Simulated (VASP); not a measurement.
# Al2Cu in VASP: single point with PBEsol

Aim: the single point of Al2Cu with PBEsol.

Everything below comes from runs of VASP 6.6.1. Logs are shortened: lines on timing, memory, paths and dates and some standing lists are left out, and cuts for length are marked.

## 1. The cell of the first run

The cell holds a slab with vacuum, 12 atoms: a = 4.828 Å, b = 4.877 Å, c = 24.125 Å, α = 90.00°, β = 90.00°, γ = 119.67°.

## 2. Single point, PBEsol

Contents of INCAR:

```
PREC = Accurate
ENCUT = 520
EDIFF = 1E-6
ISMEAR = 0
SIGMA = 0.1
LREAL = False
LASPH = True
NELM = 80
ALGO = Normal
ISIF = 2
LWAVE = False
LCHARG = True
LDIPOL = True
IDIPOL = 3
DIPOL = 0.5 0.5 0.498
GGA = PS
LELF = True
LVHAR = True
LVACPOTAV = True
NBANDS = 46
```

Contents of KPOINTS:

```
Automatic mesh
0
Gamma
  7 7 1
```

Contents of POSCAR:

```
Al2Cu
1.0
    4.8278486174      0.0000000000      0.0000000000
   -2.4139243087      4.2377626281      0.0000000000
    0.0000000000      0.0000000000     24.1252049300
Al Cu
8 4
Direct
    0.4093199578      0.8186399156      0.3523286134
    0.0906800422      0.1813600844      0.3523286134
    0.7500000000      0.5000000000      0.4082999649
    0.2500000000      0.5000000000      0.4720143242
    0.9102333878      0.8204667757      0.5277163334
    0.5897666122      0.1795332243      0.5277163334
    0.2500000000      0.5000000000      0.5877130031
    0.7500000000      0.5000000000      0.6348208695
    0.7500000000      0.0000000000      0.4401571446
    0.2500000000      0.0000000000      0.4401571446
    0.2500000000      0.0000000000      0.6144447880
    0.7500000000      0.0000000000      0.6144447880
```

Potentials or basis: VASP PAW PBE potentials, release 64 (Al, Cu).

Started as:

```console
$ cat potpaw_PBE.64/Al/POTCAR potpaw_PBE.64/Cu/POTCAR > POTCAR
$ mpirun -np 1 vasp_std > vasp.out
```

OUTCAR:

```text
PREC = Accurate
   ENCUT = 520
   EDIFF = 1E-6
   ISMEAR = 0
   LREAL = False
   LASPH = True
   NELM = 80
   ISIF = 2
   GGA = PS

 ion  position               nearest neighbor table
   1  0.409  0.819  0.352-   9 2.56  10 2.56   2 2.70   2 2.86   2 2.86   3 3.08   3 3.08   4 3.19
                             3 3.19
   2  0.091  0.181  0.352-   9 2.56  10 2.56   1 2.70   1 2.86   1 2.86   3 3.08   3 3.08   4 3.19
                             3 3.19
   3  0.750  0.500  0.408-   9 2.56  10 2.56   9 2.56  10 2.56   4 2.86   4 2.86   1 3.08   2 3.08
                             1 3.08   2 3.08   5 3.18   6 3.18   2 3.19   1 3.19
   4  0.250  0.500  0.472-   9 2.56  10 2.56  10 2.56   9 2.56   7 2.79   3 2.86   3 2.86   6 3.08
                             5 3.08   6 3.08   5 3.08   6 3.18   5 3.18   2 3.19   1 3.19
   5  0.910  0.820  0.528-  12 2.53  11 2.53   9 2.55  10 2.55   6 2.72   6 2.85   6 2.85   8 2.92
                             4 3.08   4 3.08   7 3.13   7 3.13   4 3.18   3 3.18   7 3.22
   6  0.590  0.180  0.528-  12 2.53  11 2.53   9 2.55  10 2.55   5 2.72   5 2.85   5 2.85   8 2.92
                             4 3.08   4 3.08   7 3.13   7 3.13   4 3.18   3 3.18   7 3.22
   7  0.250  0.500  0.588-  11 2.52  12 2.52  11 2.52  12 2.52   8 2.67   8 2.67   4 2.79   5 3.13
                             6 3.13   6 3.13   5 3.13   6 3.22   5 3.22
   8  0.750  0.500  0.635-  11 2.49  12 2.49  12 2.49  11 2.49   7 2.67   7 2.67   5 2.92   6 2.92

   9  0.750  0.000  0.440-  10 2.41  10 2.41   5 2.55   6 2.55   4 2.56   4 2.56   1 2.56   2 2.56
                             3 2.56   3 2.56
  10  0.250  0.000  0.440-   9 2.41   9 2.41   5 2.55   6 2.55   4 2.56   4 2.56   1 2.56   2 2.56
                             3 2.56   3 2.56
  11  0.250  0.000  0.614-  12 2.41  12 2.41   8 2.49   8 2.49   7 2.52   7 2.52   5 2.53   6 2.53

  12  0.750  0.000  0.614-  11 2.41  11 2.41   8 2.49   8 2.49   7 2.52   7 2.52   5 2.53   6 2.53

  LATTYP: Found a base centered orthorhombic cell.
 ALAT       =     4.8278486174
 B/A-ratio  =     1.7555490919
 C/A-ratio  =     4.9970922541

  Lattice vectors:

 A1 = (   2.4139243087,  -4.2377626281,   0.0000000000)
 A2 = (   2.4139243087,   4.2377626281,   0.0000000000)
 A3 = (   0.0000000000,   0.0000000000,  24.1252049300)

Analysis of symmetry for initial positions (statically):
=====================================================================
 Subroutine PRICEL returns:
 Original cell was already a primitive cell.

 Routine SETGRP: Setting up the symmetry group for a
 base centered orthorhombic supercell.

 Subroutine GETGRP returns: Found  4 space group operations
 (whereof  2 operations were pure point group operations)
 out of a pool of  8 trial point group operations.

The static configuration has the point symmetry C_1h.
 The point group associated with its full space group is C_2v.

Analysis of symmetry for dynamics (positions and initial velocities):
=====================================================================
 Subroutine PRICEL returns:
 Original cell was already a primitive cell.

 Routine SETGRP: Setting up the symmetry group for a
 base centered orthorhombic supercell.

 Subroutine GETGRP returns: Found  4 space group operations
 (whereof  2 operations were pure point group operations)
 out of a pool of  8 trial point group operations.

The dynamic configuration has the point symmetry C_1h.
 The point group associated with its full space group is C_2v.

 Subroutine INISYM returns: Found  4 space group operations
 (whereof  2 operations are pure point group operations),
 and found     1 'primitive' translations

----------------------------------------------------------------------------------------

                                     Primitive cell

  volume of cell :     493.5842

  direct lattice vectors                    reciprocal lattice vectors
     4.827848617  0.000000000  0.000000000     0.207131598  0.117986788  0.000000000
    -2.413924309  4.237762628  0.000000000     0.000000000  0.235973576  0.000000000
     0.000000000  0.000000000 24.125204930     0.000000000  0.000000000  0.041450425

  length of vectors
     4.827848617  4.877054712 24.125204930     0.238378651  0.235973576  0.041450425

  position of ions in fractional coordinates (direct lattice)
     0.409319958  0.818639916  0.352328613
     0.090680042  0.181360084  0.352328613
     0.750000000  0.500000000  0.408299965
     0.250000000  0.500000000  0.472014324
     0.910233388  0.820466776  0.527716333
     0.589766612  0.179533224  0.527716333
     0.250000000  0.500000000  0.587713003
[... 43 lines left out ...]
 ===========================================

 Found     16 irreducible k-points:

 Following reciprocal coordinates:
            Coordinates               Weight
  0.000000  0.000000  0.000000      1.000000
  0.142857  0.000000  0.000000      4.000000
  0.285714  0.000000  0.000000      4.000000
  0.428571  0.000000  0.000000      4.000000
  0.000000  0.142857  0.000000      2.000000
  0.142857  0.142857  0.000000      4.000000
[... 8 lines left out ...]
  0.000000  0.428571  0.000000      2.000000
  0.142857  0.428571  0.000000      2.000000
   k-points           NKPTS =     16   k-points in BZ     NKDIM =     16   number of bands    NBANDS=     46
   number of dos      NEDOS =    301   number of ions     NIONS =     12
   total plane-waves  NPLWV = 233280
   dimension x,y,z NGX =    36 NGY =   36 NGZ =  180
   dimension x,y,z NGXF=    72 NGYF=   72 NGZF=  360
   ions per type =               8   4
   NGX,Y,Z   is equivalent  to a cutoff of  12.40, 12.27, 12.40 a.u.
   NGXF,Y,Z  is equivalent  to a cutoff of  24.79, 24.54, 24.81 a.u.
 SYSTEM =  unknown system
   PREC   = accura    normal or accurate (medium, high low for compatibility)
   ISTART =      0    job   : 0-new  1-cont  2-samecut
   ICHARG =      2    charge: 1-file 2-atom 10-const
   ISPIN  =      1    spin polarized calculation?
   LNONCOLLINEAR =      F non collinear calculations
   LSORBIT =      F    spin-orbit coupling
   LASPH  =      T    aspherical Exc in radial PAW
   ENCUT  =  520.0 eV  38.22 Ry    6.18 a.u.   8.98  9.07 44.86*2*pi/ulx,y,z
   NELM   =     80;   NELMIN=  2; NELMDL= -5     # of ELM steps
   EDIFF  = 0.1E-05   stopping-criterion for ELM
   LREAL  =      F    real-space projection
   EDIFFG = 0.1E-04   stopping-criterion for IOM
   NSW    =      0    number of steps for IOM
   IBRION =     -1    ionic relax: 0-MD 1-quasi-New 2-CG
   NFREE  =      0    steps in history (QN), initial steepest desc. (CG)
   ISIF   =      2    stress and relaxation
   ISYM   =      2    0-nonsym 1-usesym 2-fastsym
   POTIM  = 0.5000    time-step for ionic-motion
   TEBEG  =    0.0;   TEEND  =   0.0 temperature during run
   PSTRESS=    0.0 pullay stress
   NELECT =      68.0000    total number of electrons
   NUPDOWN=      -1.0000    fix difference up-down
   EMIN   =  10.00;   EMAX   =-10.00  energy-range for DOS
   EFERMI =   0.00;   METHOD = LEGACY
   ISMEAR =     0;   SIGMA  =   0.10  broadening in eV -4-tet -1-fermi 0-gaus
   EFERMI_NEDOS =   21; number of points for ismear=-14 and -15
   IALGO  =     38    algorithm
   IMIX   =      4    mixing-type and parameters
     AMIX     =   0.40;   BMIX     =  1.00
     AMIX_MAG =   1.60;   BMIX_MAG =  1.00
  volume/ion in A,a.u.               =      41.13       277.57
  Fermi-wavevector in a.u.,A,eV,Ry     =   0.845520  1.597802  9.726867  0.714905
  Thomas-Fermi vector in A             =   1.960722
   LORBIT       =      0    0 simple, 1 ext, 2 COOP (PROOUT), +10 PAW based schemes
   GGA     = PS    functional components
   LHFCALC =     F    Hartree Fock is set to
   AEXX    =    0.0000 exact exchange contribution
   IVDW    =     0    specifies the selected vdW correction
   LEPSILON=     F    determine dielectric tensor
   LRPA    =     F    only Hartree local field effects (RPA)
 non-spin polarized calculation
 Gauss-broadening in eV      SIGMA  =   0.10
  energy-cutoff  :      520.00
  volume of cell :      493.58
 maximum number of plane-waves:     13351
   NGX = 17   NGY = 19   NGZ = 89

 dipolmoment           0.000000      0.000000      0.001169 electrons x Angstroem

 number of electron      68.0000028 magnetization

 dipolmoment           0.000000      0.000000     -0.007943 electrons x Angstroem

 Free energy of the ion-electron system (eV)
  ---------------------------------------------------
  ext. energy  EPLUGINS =         0.00000000
  ---------------------------------------------------
  free energy    TOTEN  =       -48.90080609 eV

  energy without entropy =      -48.88059005  energy(sigma->0) =      -48.89069807

 E-fermi :   0.1229     XC(G=0):  -4.6670

 val. band max:        0.1089432973   @ k =   0.4286   0.0000   0.0000
 cond. band min:       0.1645473550   @ k =   0.4286   0.2857   0.0000
 fundamental gap:      0.0556040577
 Fermi energy:         0.1229162804

 k-point     1 :       0.0000    0.0000    0.0000
  band No.  band energies     occupation
      1     -10.5606      2.00000
      2      -9.3346      2.00000
      3      -7.2722      2.00000
      4      -5.6006      2.00000
      5      -5.3833      2.00000
      6      -5.2324      2.00000
[... 773 lines left out ...]
     45       4.4304      0.00000
     46       4.9784      0.00000

------------------------ aborting loop because EDIFF is reached ----------------------------------------

  FORCE on cell =-STRESS in cart. coord.  units (eV):
  Direction    XX          YY          ZZ          XY          YZ          ZX
  --------------------------------------------------------------------------------------
  -------------------------------------------------------------------------------------
  Total       -0.7134314     -2.9842786      0.2163404      0.0000000      0.0000000      0.0000000
  in kB       -2.3158024     -9.6869858      0.7022423      0.0000000      0.0000000      0.0000000
  external PRESSURE =      -3.7668487 kB  Pullay stress =       0.0000000 kB

 VOLUME and BASIS-vectors are now :
 -----------------------------------------------------------------------------
  energy-cutoff  :      520.00
  volume of cell :      493.58
      direct lattice vectors                 reciprocal lattice vectors
     4.827848617  0.000000000  0.000000000     0.207131598  0.117986788  0.000000000
    -2.413924309  4.237762628  0.000000000     0.000000000  0.235973576  0.000000000
     0.000000000  0.000000000 24.125204930     0.000000000  0.000000000  0.041450425

 POSITION                                       TOTAL-FORCE (eV/Angst)
 -----------------------------------------------------------------------------------
      0.00000      3.46920      8.50000         0.000000      0.073958     -0.005835
      0.00000      0.76856      8.50000        -0.000000     -0.073958     -0.005835
      2.41392      2.11888      9.85032        -0.000000      0.000000     -0.179238
      0.00000      2.11888     11.38744        -0.000000      0.000000     -0.031137
      2.41392      3.47694     12.73126         0.000000     -0.006566      0.001850
      2.41392      0.76082     12.73126         0.000000      0.006566      0.001850
      0.00000      2.11888     14.17870         0.000000      0.000000     -0.010063
      2.41392      2.11888     15.31518         0.000000      0.000000      0.003084
      3.62089      0.00000     10.61888        -0.000000     -0.000000      0.096186
      1.20696      0.00000     10.61888         0.000000     -0.000000      0.096186
      1.20696      0.00000     14.82361         0.000000      0.000000      0.016476
      3.62089      0.00000     14.82361         0.000000      0.000000      0.016476
 -----------------------------------------------------------------------------------
    total drift:                                0.000001      0.000000     -0.003725

  FREE ENERGIE OF THE ION-ELECTRON SYSTEM (eV)
  ---------------------------------------------------
  free  energy   TOTEN  =       -48.9008060946 eV

  energy  without entropy=      -48.8805900498  energy(sigma->0) =      -48.89069807

 vacuum level on the upper side and lower side of the slab         4.446         4.516
```

Wall time 19 min (1 thread of AMD EPYC (Zen 3), shared host); peak memory 0.63 GiB.

What came out:

- Free energy: -48.9008 eV
- Largest force: 0.179 eV/Å
- Band gap on the k mesh: zero (bands 34 and 35 overlap by 0.89 eV)

Forces on the atoms (eV/Å):
```
Al   0.000  0.074 -0.006
Al   0.000 -0.074 -0.006
Al   0.000  0.000 -0.179
Al   0.000  0.000 -0.031
Al   0.000 -0.007  0.002
Al   0.000  0.007  0.002
Al   0.000  0.000 -0.010
Al   0.000  0.000  0.003
Cu   0.000  0.000  0.096
Cu   0.000  0.000  0.096
Cu   0.000  0.000  0.016
Cu   0.000  0.000  0.016
```

Caveat: the PAW data sets were made with another functional, which shifts forces and pressure a little.

The gap in the log of VASP goes by the Fermi energy; the results here count the filled bands.